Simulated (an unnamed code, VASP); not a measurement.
**Two plane-wave programs on WS2**

```
W S
1.0
     3.14578    0.00000    0.00000
    -1.57289    2.72432    0.00000
     0.00000    0.00000   16.44482
W S
1 2
Cartesian
  0.0000 1.8162 0.0000
  1.5729 0.9081 14.8781
  1.5729 0.9081 1.5667
```

Change from the starting cell: strain along c alone, the other axes held, atoms relaxed: -3.0 %.

Alike in both runs: functional PBEsol; k mesh 12 × 12 × 2; occupations gaussian, width 0.02 eV; no spin polarisation.

The unnamed code relaxed the structure, and its values are those at the end. VASP's run is a single point on that final structure, the one shown.

|  | VASP | unnamed code |
| --- | --- | --- |
| version | VASP 6.6.1 | unnamed code |
| potentials or method | VASP PAW PBE potentials, release 64 (W_sv, S) | scalar-relativistic, plane waves, PAW |
| plane-wave cutoff (eV) | 520 | 420 |
| valence electrons in the cell | 26 | 26 |

|  | VASP | unnamed code | unnamed code less VASP |
| --- | --- | --- | --- |
| gap on the k mesh at the Fermi level (eV) | 1.94 | 1.94 | -0.005 |
| least direct gap on the mesh (eV) | 1.94 | 1.94 | -0.005 |
| rms of the force components (eV/Å) | 0.011 | 0.001 | -0.0106 |

VASP's potentials were made for PBE, not for PBEsol. The functional is the same, so the differences come from potentials, cutoffs and numerics. The unnamed code's warnings: stress scf threshold loose.

Spin-orbit coupling is off throughout.

Time and hardware:

|  | unnamed code | VASP |
| --- | --- | --- |
| wall time | 29 s | not given |
| run on | 1 thread | 1 core |
| processor | Intel Xeon Platinum 8259CL (Skylake/Cascade Lake) | AMD EPYC 7R43 (Zen 3) |
| launch command | `dft run input.yaml --threads 1 --pin off --max-ram 2560MiB --backend cpu --events-out ev --progress --plain --runs-dir out` | `mpirun -np 1 vasp_std > vasp.out` |

Each run was timed once on a host shared with other jobs, which can slow it. The unnamed code's time covers its whole relaxation, of 4 steps. The unnamed code was a development build. These times show the scale of the cost.
